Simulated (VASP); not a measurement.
SnTe: relaxation of cell and atoms with PBEsol

The system is SnTe.

```
CELL_PARAMETERS angstrom
0.00000 3.61115 3.61115
3.61115 0.00000 3.61115
3.61115 3.61115 0.00000
ATOMIC_POSITIONS crystal
Sn 0.00000 0.00000 0.00000
Te 0.75000 0.75000 0.75000
```

- Program: VASP 6.6.1
- Task: relaxation of cell and atoms
- Functional: PBEsol
- Potentials or basis: VASP PAW PBE potentials, release 64 (Sn_d, Te)
- Cutoff: 500 eV
- k mesh: 6 × 6 × 6
- Occupations: fermi-dirac, width 0.05 eV
- Spin: no spin polarisation
- Target pressure: 2 GPa
- Dipole correction: no
- Further INCAR settings: ALGO = Normal; EDIFF = 1e-07; IBRION = 2; EDIFFG = -0.005; NSW = 60; ISIF = 3

```yaml
Relaxed_volume: 41.54 Å³/atom
Relaxed_cell: a = 4.898 Å, b = 4.898 Å, c = 4.898 Å, α = 60.00°, β = 60.00°, γ = 60.00°
Space_group_after_relaxing_to_0.1_Å: F-43m (No. 216)
Energy_change_on_relaxing_the_run_minimises_the_enthalpy: +5.2 meV/atom
Ionic_steps: 3
Pressure_after_relaxing: 2.0 GPa
Band_gap_on_the_k_mesh: zero (bands 10 and 11 overlap by 0.11 eV)
```

The path:
| step | energy change (eV) | largest force (eV/Å) | pressure (GPa) | volume (Å³) |
| --- | --- | --- | --- | --- |
| 1 | 0.0000 | 0.0000 | -1.38 | 94.18 |
| 2 | 0.0369 | 0.0000 | 2.77 | 81.29 |
| 3 | 0.0104 | 0.0000 | 2.01 | 83.07 |

Final structure:
```
Sn Te
1.0
     0.00000    3.46317    3.46317
     3.46317    0.00000    3.46317
     3.46317    3.46317    0.00000
Sn Te
1 1
Direct
  0.00000 0.00000 0.00000
  0.75000 0.75000 0.75000
```

Levels at points of the mesh, in eV from the Fermi level:
```
           k point  band 8  band 9  band 10  band 11  band 12  band 13
(0.00, 0.00, 0.00)   -2.19   -2.19    -2.19     0.94     0.94     0.94
(0.50, 0.00, 0.00)   -2.82   -2.82    -2.17     1.81     1.81     3.89
(0.50, 0.50, 0.00)   -3.61   -3.61    -0.74    -0.14     4.41     4.41
```

It took 70 s on 1 thread of Intel Xeon 8481C, on a shared host, peak memory 0.25 GiB.

Caveat: the cell is relaxed towards a set pressure, so the run minimises the enthalpy, not the energy; semilocal functionals underestimate gaps, and a narrow one can read as zero; the PAW data sets were made with another functional, which shifts forces and pressure a little; spin-orbit coupling is left out, which moves the levels of the heavy elements.
